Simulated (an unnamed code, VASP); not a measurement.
## Zr3O: VASP beside the unnamed code

INCAR

```
SYSTEM = Zr3O
PREC = Accurate
ENCUT = 520
EDIFF = 1E-7
ISMEAR = 0
SIGMA = 0.15
LREAL = .FALSE.
LASPH = .TRUE.
NELM = 60
ALGO = Normal
ISIF = 2
LWAVE = .FALSE.
LCHARG = .FALSE.
GGA = PS
NBANDS = 52
```

KPOINTS

```
regular mesh
0
G
  9 9 8
  0 0 0
```

File POSCAR:

```
Zr3O
1.0
    5.5250015459      0.0000000000      0.0000000000
   -2.7625007729      4.7847916947      0.0000000000
    0.0000000000      0.0000000000      5.2669839737
Zr O
6 2
Direct
    0.3126109405      0.0000000000      0.0000000000
    0.3126109405      0.3126109405      0.5000000000
    0.0000000000      0.3126109405      0.0000000000
    0.6873890595      0.0000000000      0.5000000000
    0.6873890595      0.6873890595      0.0000000000
    0.0000000000      0.6873890595      0.5000000000
    0.3333333333      0.6666666667      0.2500000000
    0.6666666667      0.3333333333      0.7500000000
```

Input for the unnamed code:

```yaml
crystal:
  lattice:
    - [5.5250015459, 0.0, 0.0]
    - [-2.7625007729, 4.7847916947, 0.0]
    - [0.0, 0.0, 5.2669839737]
  atoms:
    - { symbol: Zr, position: [0.3126109405, 0.0, 0.0] }
    - { symbol: Zr, position: [0.3126109405, 0.3126109405, 0.5] }
    - { symbol: Zr, position: [0.0, 0.3126109405, 0.0] }
    - { symbol: Zr, position: [0.6873890595, 0.0, 0.5] }
    - { symbol: Zr, position: [0.6873890595, 0.6873890595, 0.0] }
    - { symbol: Zr, position: [0.0, 0.6873890595, 0.5] }
    - { symbol: O, position: [0.3333333333, 0.6666666667, 0.25] }
    - { symbol: O, position: [0.6666666667, 0.3333333333, 0.75] }
basis:
  ecutwfc: 520.0
kpoints:
  mp_grid: { grid: [9, 9, 8] }
hamiltonian:
  xc: pbesol
  pseudopotentials: { kind: paw, paw: { folder: soft_1 } }
scf:
  occupations: { method: gaussian, width: 0.15 }
output:
  forces: true
  stress: true
  eigenvalues: true
```

Alike in both runs: task single point; functional PBEsol; k mesh 9 × 9 × 8; occupations gaussian, width 0.15 eV; no spin polarisation.

|  | VASP | unnamed code |
| --- | --- | --- |
| version | VASP 6.6.1 | unnamed code |
| potentials or method | VASP PAW PBE potentials, release 64 (Zr_sv, O) | scalar-relativistic, plane waves, PAW |
| plane-wave cutoff (eV) | 520 | 520 |
| valence electrons in the cell | 84 | 84 |

```tsv
	VASP	unnamed code	unnamed code less VASP
gap on the k mesh at the Fermi level (eV)	none	none	-
pressure (GPa)	-1.1	-1.2	-0.11
traceless stress, the component that is largest in VASP (GPa)	-1.67	-1.66	+0.004
rms of the force components (eV/Å)	1.221	1.224	+0.0027
```

VASP's potentials were made for PBE, not for PBEsol, and the unnamed code warns of the same on its side. Atom by atom the forces differ by 0.003 eV/Å (rms over components). A gap of «none» marks a metal or a gap that the smearing closes.

Cost of the runs:

- unnamed code: 10 s of wall time on 4 threads of an Intel Xeon Platinum 8375C (Ice Lake), started by `dft run input.yaml --threads 4 --pin off --max-ram 8192MiB --backend cpu --events-out ev --progress --plain --runs-dir out`.

Each time is that of a single run on a host shared with other jobs, which can slow it. A run may also have computed things that aren't shown. The unnamed code was a development build. These times show the scale of the cost.
